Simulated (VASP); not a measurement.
Si20BH10F3, 34 atoms in the cell. The cell holds a slab with vacuum, 34 atoms: a = 7.679 Å, b = 7.679 Å, c = 21.254 Å, α = 90.00°, β = 90.00°, γ = 90.00°. 

| Quantity | Value |
| --- | --- |
| Program | VASP 6.6.1 |
| Task | single point |
| Functional | PBE |
| Potentials or basis | VASP PAW PBE potentials, release 64 (H, Si, B, F) |
| Cutoff | 520 eV |
| k mesh | 1 × 1 × 1 |
| Occupations | fermi-dirac, width 0.05 eV |
| Spin | no spin polarisation |
| Dipole correction | no |
| Further INCAR settings | LREAL = Auto; ALGO = Normal; EDIFF = 1e-06; NBANDS = 80; NELMDL = -8 |

Potentials or basis: VASP PAW PBE potentials, release 64 (H, Si, B, F).

Run with:

```console
$ cat potpaw_PBE.64/H/POTCAR potpaw_PBE.64/Si/POTCAR potpaw_PBE.64/B/POTCAR potpaw_PBE.64/F/POTCAR > POTCAR
$ mpirun -np 1 vasp_gam > vasp.out
```

Hardware: 1 thread of Intel Xeon 8481C, on a shared host.

Problem. Estimate the wall time of this run.

Solution. Run time: 6.4 min on 1 thread of Intel Xeon 8481C (shared host), peak memory 0.97 GiB. Counts: scf iterations 28, k points 1.
